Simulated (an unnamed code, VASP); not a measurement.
## SnO3 in VASP and in the unnamed code

```
Sn O
1.0
     4.91282    0.00000    0.00000
     0.00000    4.91282    0.00000
     0.00000    0.00000    4.91282
Sn O
2 6
Direct
  0.50000 0.50000 0.50000
  0.00000 0.00000 0.00000
  0.18925 0.50000 0.50000
  0.81075 0.50000 0.50000
  0.50000 0.18925 0.50000
  0.50000 0.81075 0.50000
  0.50000 0.50000 0.18925
  0.50000 0.50000 0.81075
```

Alike in both runs: task single point; functional PBE; k mesh 4 × 4 × 4; occupations gaussian, width 0.1 eV; no spin polarisation.

|  | VASP | unnamed code |
| --- | --- | --- |
| version | VASP 6.6.1 | unnamed code |
| potentials or method | VASP PAW PBE potentials, release 64 (Sn_d, O_h) | scalar-relativistic, plane waves, PAW |
| plane-wave cutoff (eV) | 1340 | 420 |
| valence electrons in the cell | 64 | 64 |

The unnamed code gave:

| Item | Value |
| --- | --- |
| gap on the k mesh at the Fermi level (eV) | none |
| rms of the force components (eV/Å) | 13.973 |

Q: What did VASP give for the same quantities?

A: gap on the k mesh at the Fermi level (eV): none; rms of the force components (eV/Å): 12.206.

Atom by atom the forces differ by 1.767 eV/Å (rms over components). A gap of «none» marks a metal or a gap that the smearing closes.

Time and hardware:

|  | VASP | unnamed code |
| --- | --- | --- |
| wall time | not given | 3.6 s |
| run on | 1 core | 1 thread |
| processor | Intel Xeon Platinum 8488C (Sapphire Rapids) | Intel Xeon Platinum 8375C (Ice Lake) |
| launch command | `mpirun -np 1 vasp_std > vasp.out` | `dft run input.yaml --threads 1 --pin off --max-ram 2560MiB --backend cpu --events-out ev --progress --plain --runs-dir out` |

Each run was timed once on a shared host, so it is rough. A time includes anything else that the run computed. The unnamed code was a development build.
